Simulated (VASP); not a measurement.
Here is a VASP 6.6.1 calculation.

Contents of INCAR:

```
SYSTEM = Hf3MoSeS
  PREC = Accurate
  ENCUT = 400
  EDIFF = 1E-6
  ISMEAR = 1
  SIGMA = 0.1
  LREAL = .False.
  LASPH = .True.
  NELM = 120
  ALGO = Normal
  ISIF = 2
  LWAVE = .False.
  LCHARG = .False.
  LDIPOL = .True.
  IDIPOL = 3
  DIPOL = 0.5 0.5 0.510
  NBANDS = 37
  GGA_COMPAT = .False.
  NELMDL = -8
```

The input KPOINTS:

```
Automatic mesh
0
Gamma
  8 8 1
  0 0 0
```

File POSCAR:

```
Hf3MoSeS
1.0
    3.1813145224      0.0000000000      0.0000000000
   -1.5906572612      2.7550991938      0.0000000000
    0.0000000000      0.0000000000     24.8279726348
Hf S Mo Se
3 1 1 1
Direct
    0.6666666667      0.3333333333      0.2819400562
    0.3333333333      0.6666666667      0.3755193457
    0.6666666667      0.3333333333      0.4738541491
    0.6666666667      0.3333333333      0.5781324447
    0.0000000000      1.0000000000      0.6411604582
    0.6666666667      0.3333333333      0.7092353814
```

Potentials or basis: VASP PAW LDA potentials, release 64 (Hf_pv, S, Mo_sv, Se).

Command:

```bash
$ cat potpaw_LDA.64/Hf_pv/POTCAR potpaw_LDA.64/S/POTCAR potpaw_LDA.64/Mo_sv/POTCAR potpaw_LDA.64/Se/POTCAR > POTCAR
$ mpirun -np 1 vasp_std > vasp.out
```

Problem. Estimate the largest force.

Solution. 0.081 eV/Å.

Problem. What does it give for the band gap on the k mesh?

Solution. Zero (bands 28 and 29 overlap by 1.27 eV).

Forces in eV/Å, atoms in the order of the input:
```
Hf   0.000  0.000  0.016
Hf   0.000  0.000 -0.017
Hf   0.000  0.000 -0.017
S    0.000  0.000  0.004
Mo   0.000  0.000 -0.067
Se   0.000  0.000  0.081
```

Caveat: spin-orbit coupling is left out, which moves the levels of the heavy elements.

Cost: the LDA single point behind this (6 atoms in its input) needed 7.9 min of wall time on one MPI rank of Intel Xeon (Emerald Rapids). The host was shared with other jobs, which can slow a run.
